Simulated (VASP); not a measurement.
# C53N (a cell with a defect) in VASP: relaxation of the atoms with PBE

Aim: the relaxation of the atoms of C53N (a cell with a defect) with PBE.

Everything below comes from runs of VASP 6.6.1. Logs are shortened: lines on timing, memory, paths and dates and some standing lists are left out, and cuts for length are marked.

## (1) The cell of the first run

The cell holds a defect, 54 atoms: a = 7.566 Å, b = 7.566 Å, c = 7.566 Å, α = 60.00°, β = 60.00°, γ = 60.00°.

## (2) Relaxation of the atoms, PBE

Input file INCAR:

```
SYSTEM = C53N
PREC     = Accurate       ! precision mode
ENCUT    = 520            ! plane-wave cutoff, eV
EDIFF    = 1E-6           ! SCF threshold, eV
ISMEAR   = -1             ! smearing method
SIGMA    = 0.01           ! smearing width, eV
LREAL    = Auto         
LASPH    = .True.         ! aspherical terms in the spheres
NELM     = 80             ! most SCF steps
ALGO     = Normal         ! electronic algorithm
ISIF     = 2              ! what is computed and relaxed
LWAVE    = .False.        ! write WAVECAR
LCHARG   = .False.        ! write CHGCAR
GGA      = PE             ! functional
IBRION   = 2              ! ionic algorithm
NSW      = 60             ! ionic steps
EDIFFG   = -0.03          ! ionic threshold
NELECT   = 216.0        
LUSENCCL = .False.
```

Input file KPOINTS:

```
Automatic mesh
0
Gamma
  3 3 3
  0 0 0
```

Input file POSCAR:

```
C53N
1.0
    0.0000000000      5.3501100000      5.3501100000
    5.3501100000      0.0000000000      5.3501100000
    5.3501100000      5.3501100000      0.0000000000
N C
1 53
Direct
    0.0000000000      0.0000000000      0.0000000000
    0.0000000000      0.0000000000      0.3333333333
    0.0000000000      0.0000000000      0.6666666667
    0.0000000000      0.3333333333      0.0000000000
    0.0000000000      0.3333333333      0.3333333333
    0.0000000000      0.3333333333      0.6666666667
    0.0000000000      0.6666666667      0.0000000000
    0.0000000000      0.6666666667      0.3333333333
    0.0000000000      0.6666666667      0.6666666667
    0.3333333333      0.0000000000      0.0000000000
    0.3333333333      0.0000000000      0.3333333333
    0.3333333333      0.0000000000      0.6666666667
    0.3333333333      0.3333333333      0.0000000000
    0.3333333333      0.3333333333      0.3333333333
    0.3333333333      0.3333333333      0.6666666667
    0.3333333333      0.6666666667      0.0000000000
    0.3333333333      0.6666666667      0.3333333333
    0.3333333333      0.6666666667      0.6666666667
    0.6666666667      0.0000000000      0.0000000000
    0.6666666667      0.0000000000      0.3333333333
    0.6666666667      0.0000000000      0.6666666667
    0.6666666667      0.3333333333      0.0000000000
    0.6666666667      0.3333333333      0.3333333333
    0.6666666667      0.3333333333      0.6666666667
    0.6666666667      0.6666666667      0.0000000000
    0.6666666667      0.6666666667      0.3333333333
    0.6666666667      0.6666666667      0.6666666667
    0.0833333333      0.0833333333      0.0833333333
    0.0833333333      0.0833333333      0.4166666667
    0.0833333333      0.0833333333      0.7500000000
    0.0833333333      0.4166666667      0.0833333333
    0.0833333333      0.4166666667      0.4166666667
    0.0833333333      0.4166666667      0.7500000000
    0.0833333333      0.7500000000      0.0833333333
    0.0833333333      0.7500000000      0.4166666667
    0.0833333333      0.7500000000      0.7500000000
    0.4166666667      0.0833333333      0.0833333333
    0.4166666667      0.0833333333      0.4166666667
    0.4166666667      0.0833333333      0.7500000000
    0.4166666667      0.4166666667      0.0833333333
    0.4166666667      0.4166666667      0.4166666667
    0.4166666667      0.4166666667      0.7500000000
    0.4166666667      0.7500000000      0.0833333333
    0.4166666667      0.7500000000      0.4166666667
    0.4166666667      0.7500000000      0.7500000000
    0.7500000000      0.0833333333      0.0833333333
    0.7500000000      0.0833333333      0.4166666667
    0.7500000000      0.0833333333      0.7500000000
    0.7500000000      0.4166666667      0.0833333333
    0.7500000000      0.4166666667      0.4166666667
    0.7500000000      0.4166666667      0.7500000000
    0.7500000000      0.7500000000      0.0833333333
    0.7500000000      0.7500000000      0.4166666667
    0.7500000000      0.7500000000      0.7500000000
```

Potentials or basis: VASP PAW PBE potentials, release 64 (N, C).

Command:

```console
cat potpaw_PBE.64/N/POTCAR potpaw_PBE.64/C/POTCAR > POTCAR
mpirun -np 1 vasp_std > vasp.out
```

OUTCAR:

```text
SYSTEM = C53N
   PREC = Accurate
   ENCUT = 520
   EDIFF = 1E-6
   ISMEAR = -1
   LREAL = Auto
   LASPH = .True.
   NELM = 80
   ISIF = 2
   GGA = PE
   IBRION = 2
   NSW = 60
   EDIFFG = -0.03
   NELECT = 216.0

 ion  position               nearest neighbor table
   1  0.000  0.000  0.000-  28 1.54  30 1.54  34 1.54  46 1.54
   2  0.000  0.000  0.333-  28 1.54  29 1.54  35 1.54  47 1.54
   3  0.000  0.000  0.667-  30 1.54  29 1.54  36 1.54  48 1.54
   4  0.000  0.333  0.000-  28 1.54  31 1.54  33 1.54  49 1.54
   5  0.000  0.333  0.333-  29 1.54  31 1.54  50 1.54  32 1.54
   6  0.000  0.333  0.667-  30 1.54  32 1.54  33 1.54  51 1.54
[... 46 lines left out ...]
  53  0.750  0.750  0.417-   8 1.54  20 1.54  26 1.54  27 1.54
  54  0.750  0.750  0.750-  27 1.54  21 1.54  25 1.54   9 1.54

  LATTYP: Found a face centered cubic cell.
 ALAT       =    10.7002200000

  Lattice vectors:

 A1 = (   0.0000000000,   5.3501100000,   5.3501100000)
 A2 = (   5.3501100000,   0.0000000000,   5.3501100000)
 A3 = (   5.3501100000,   5.3501100000,   0.0000000000)

Analysis of symmetry for initial positions (statically):
=====================================================================
 Subroutine PRICEL returns:
 Original cell was already a primitive cell.

 Routine SETGRP: Setting up the symmetry group for a
 face centered cubic supercell.

 Subroutine GETGRP returns: Found 24 space group operations
 (whereof 24 operations were pure point group operations)
 out of a pool of 48 trial point group operations.

The static configuration has the point symmetry T_d .

Analysis of symmetry for dynamics (positions and initial velocities):
=====================================================================
 Subroutine PRICEL returns:
 Original cell was already a primitive cell.

 Routine SETGRP: Setting up the symmetry group for a
 face centered cubic supercell.

 Subroutine GETGRP returns: Found 24 space group operations
 (whereof 24 operations were pure point group operations)
 out of a pool of 48 trial point group operations.

The dynamic configuration has the point symmetry T_d .

 Subroutine INISYM returns: Found 24 space group operations
 (whereof 24 operations are pure point group operations),
 and found     1 'primitive' translations

[... 182 lines left out ...]
   NFREE  =      1    steps in history (QN), initial steepest desc. (CG)
   ISIF   =      2    stress and relaxation
   ISYM   =      2    0-nonsym 1-usesym 2-fastsym
   POTIM  = 0.5000    time-step for ionic-motion
   TEBEG  =    0.0;   TEEND  =   0.0 temperature during run
   PSTRESS=    0.0 pullay stress
   NELECT =     216.0000    total number of electrons
   NUPDOWN=      -1.0000    fix difference up-down
   EMIN   =  10.00;   EMAX   =-10.00  energy-range for DOS
   EFERMI =   0.00;   METHOD = LEGACY
   ISMEAR =    -1;   SIGMA  =   0.01  broadening in eV -4-tet -1-fermi 0-gaus
   EFERMI_NEDOS =   21; number of points for ismear=-14 and -15
   IALGO  =     38    algorithm
   IMIX   =      4    mixing-type and parameters
     AMIX     =   0.40;   BMIX     =  1.00
     AMIX_MAG =   1.60;   BMIX_MAG =  1.00
  volume/ion in A,a.u.               =       5.67        38.28
  Fermi-wavevector in a.u.,A,eV,Ry     =   1.457203  2.753714 28.891161  2.123440
  Thomas-Fermi vector in A             =   2.574032
   LORBIT       =      0    0 simple, 1 ext, 2 COOP (PROOUT), +10 PAW based schemes
   GGA     = PE    functional components
   LHFCALC =     F    Hartree Fock is set to
   AEXX    =    0.0000 exact exchange contribution
   IVDW    =     0    specifies the selected vdW correction
   LEPSILON=     F    determine dielectric tensor
   LRPA    =     F    only Hartree local field effects (RPA)
 conjugate gradient relaxation of ions
 non-spin polarized calculation
  energy-cutoff  :      520.00
  volume of cell :      306.28
 maximum number of plane-waves:      8291
   NGX = 29   NGY = 29   NGZ = 29

--------------------------------------- Ionic step        1  -------------------------------------------

 number of electron     215.9999999 magnetization

 Free energy of the ion-electron system (eV)
  ---------------------------------------------------
  ext. energy  EPLUGINS =         0.00000000
  ---------------------------------------------------
  free energy    TOTEN  =      -499.28230120 eV

  energy without entropy =     -499.28230120  energy(sigma->0) =     -499.28230120

------------------------ aborting loop because EDIFF is reached ----------------------------------------

  FORCE on cell =-STRESS in cart. coord.  units (eV):
  Direction    XX          YY          ZZ          XY          YZ          ZX
  --------------------------------------------------------------------------------------
  -------------------------------------------------------------------------------------
  Total      -10.7482448    -10.7482448    -10.7482448      0.0000000      0.0000000      0.0000000
  in kB      -56.2250695    -56.2250695    -56.2250695      0.0000000      0.0000000      0.0000000
  external PRESSURE =     -56.2250695 kB  Pullay stress =       0.0000000 kB
[... 515 lines left out ...]
--------------------------------------- Ionic step        7  -------------------------------------------

 number of electron     216.0000001 magnetization

 Free energy of the ion-electron system (eV)
  ---------------------------------------------------
  ext. energy  EPLUGINS =         0.00000000
  ---------------------------------------------------
  free energy    TOTEN  =      -499.34426418 eV

  energy without entropy =     -499.34426418  energy(sigma->0) =     -499.34426418

 E-fermi :   9.9888     XC(G=0): -13.2315

 val. band max:        9.6798536994   @ k =   0.0000   0.0000   0.0000
 cond. band min:      12.8965499511   @ k =   0.0000   0.0000   0.0000
 fundamental gap:      3.2166962518
 Fermi energy:         9.9888400556

 k-point     1 :       0.0000    0.0000    0.0000
  band No.  band energies     occupation
      1     -12.2878      2.00000
      2     -10.6107      2.00000
      3      -8.7871      2.00000
      4      -8.7871      2.00000
      5      -8.7871      2.00000
      6      -8.6719      2.00000
[... 481 lines left out ...]
    119      16.1510      0.00000
    120      16.4289      0.00000
 [bands above 120 left out]

------------------------ aborting loop because EDIFF is reached ----------------------------------------

  FORCE on cell =-STRESS in cart. coord.  units (eV):
  Direction    XX          YY          ZZ          XY          YZ          ZX
  --------------------------------------------------------------------------------------
  -------------------------------------------------------------------------------------
  Total      -10.4942779    -10.4942779    -10.4942779     -0.0000000      0.0000000      0.0000000
  in kB      -54.8965452    -54.8965452    -54.8965452     -0.0000000      0.0000000      0.0000000
  external PRESSURE =     -54.8965452 kB  Pullay stress =       0.0000000 kB
[... 69 lines left out ...]
  FREE ENERGIE OF THE ION-ELECTRON SYSTEM (eV)
  ---------------------------------------------------
  free  energy   TOTEN  =      -499.3442641757 eV

  energy  without entropy=     -499.3442641757  energy(sigma->0) =     -499.34426418

 reached required accuracy - stopping structural energy minimisation
```

Wall time 9 min (1 × NVIDIA H100 80GB with 1 thread of Intel Xeon Platinum 8481C at 2.70GHz (Sapphire Rapids), shared host); peak memory 1.4 GiB.

Results:

```yaml
Free_energy: -499.3443 eV
Energy_gained_by_relaxing: 1.1 meV/atom
Ionic_steps: 7
Largest_force_after_relaxing: 0.008 eV/Å
```

Forces in eV/Å, atoms in the order of the input:
```
N    0.000  0.000  0.000
C   -0.001 -0.001  0.004
C    0.001  0.001  0.004
C   -0.001  0.004 -0.001
C    0.000  0.000  0.000
C   -0.004  0.001 -0.001
C    0.001  0.004  0.001
C   -0.004 -0.001  0.001
C   -0.002  0.002  0.002
C    0.004 -0.001 -0.001
C    0.000  0.000  0.000
C    0.001 -0.004 -0.001
C    0.000  0.000  0.000
C    0.000  0.000  0.000
C    0.000  0.000  0.002
C    0.001 -0.001 -0.004
C    0.000  0.002  0.000
C   -0.002  0.000  0.000
C    0.004  0.001  0.001
C   -0.001 -0.004  0.001
C    0.002 -0.002  0.002
C   -0.001  0.001 -0.004
C    0.002  0.000  0.000
C    0.000 -0.002  0.000
C    0.002  0.002 -0.002
C    0.000  0.000 -0.002
C   -0.002 -0.002 -0.002
C   -0.001 -0.001 -0.001
C    0.000  0.000  0.004
C    0.001  0.001 -0.001
C    0.000  0.004  0.000
C   -0.004  0.000  0.000
C    0.001 -0.001  0.002
C    0.001 -0.001  0.001
C    0.001  0.002 -0.001
C   -0.002 -0.001 -0.001
C    0.004  0.000  0.000
C    0.000 -0.004  0.000
C   -0.001  0.001  0.002
C    0.000  0.000 -0.004
C    0.005  0.005  0.005
C   -0.005 -0.005  0.005
C   -0.001  0.002  0.001
C   -0.005  0.005 -0.005
C   -0.002  0.001  0.001
C   -0.001  0.001  0.001
C    0.002  0.001 -0.001
C   -0.001 -0.002 -0.001
C    0.002 -0.001  0.001
C    0.005 -0.005 -0.005
C    0.001 -0.002  0.001
C   -0.001 -0.001 -0.002
C    0.001  0.001 -0.002
C    0.000  0.000  0.000
```

Step by step:
```csv
step,energy change (eV),largest force (eV/Å),pressure (GPa)
1,0.0000,0.8223,-5.62
2,0.2223,1.2820,-5.09
3,-0.0586,0.1431,-5.52
4,-0.0608,0.0872,-5.48
5,-0.0618,0.0357,-5.49
6,-0.0618,0.0437,-5.49
7,-0.0620,0.0078,-5.49
```

Final structure:
```
N C
1.0
     0.00000    5.35011    5.35011
     5.35011    0.00000    5.35011
     5.35011    5.35011    0.00000
N C
1 53
Cartesian
  0.0000 0.0000 0.0000
  7.1333 7.1333 10.6926
  8.9170 8.9170 10.6926
  7.1333 10.6926 7.1333
  3.5676 7.1326 7.1326
  5.3577 8.9170 7.1333
  8.9170 10.6926 8.9170
  5.3577 7.1333 8.9170
  7.1342 8.9161 8.9161
  10.6926 7.1333 7.1333
  7.1326 3.5676 7.1326
  8.9170 5.3577 7.1333
  7.1326 7.1326 3.5676
  3.5676 3.5676 3.5676
  5.3501 5.3501 3.5684
  8.9170 7.1333 5.3577
  5.3501 3.5684 5.3501
  7.1318 5.3501 5.3501
  10.6926 8.9170 8.9170
  7.1333 5.3577 8.9170
  8.9161 7.1342 8.9161
  7.1333 8.9170 5.3577
  3.5684 5.3501 5.3501
  5.3501 7.1318 5.3501
  8.9161 8.9161 7.1342
  5.3501 5.3501 7.1318
  7.1342 7.1342 7.1342
  0.9014 0.9014 0.9014
  2.6751 2.6751 0.8969
  4.4487 4.4487 0.9014
  2.6751 0.8969 2.6751
  4.4532 2.6751 2.6751
  6.2413 4.4590 2.6782
  4.4487 0.9014 4.4487
  6.2413 2.6782 4.4590
  8.0220 4.4590 4.4590
  0.8969 2.6751 2.6751
  2.6751 4.4532 2.6751
  4.4590 6.2413 2.6782
  2.6751 2.6751 4.4532
  4.4587 4.4587 4.4587
  6.2415 6.2415 4.4587
  4.4590 2.6782 6.2413
  6.2415 4.4587 6.2415
  8.0220 6.2413 6.2413
  0.9014 4.4487 4.4487
  2.6782 6.2413 4.4590
  4.4590 8.0220 4.4590
  2.6782 4.4590 6.2413
  4.4587 6.2415 6.2415
  6.2413 8.0220 6.2413
  4.4590 4.4590 8.0220
  6.2413 6.2413 8.0220
  8.0252 8.0252 8.0252
```

Levels at points of the mesh, in eV from the Fermi level:
```tsv
k point	band 104	band 105	band 106	band 107	band 108	band 109	band 110	band 111	band 112	band 113
(0.00, 0.00, 0.00)	-2.49	-2.49	-0.31	-0.31	-0.31	2.91	3.74	3.74	3.74	3.94
```

Caveat: the cell carries a net charge on a neutralising background, which shifts energy and pressure; the cell is charged against a uniform background, so pressure and absolute levels hang on convention.
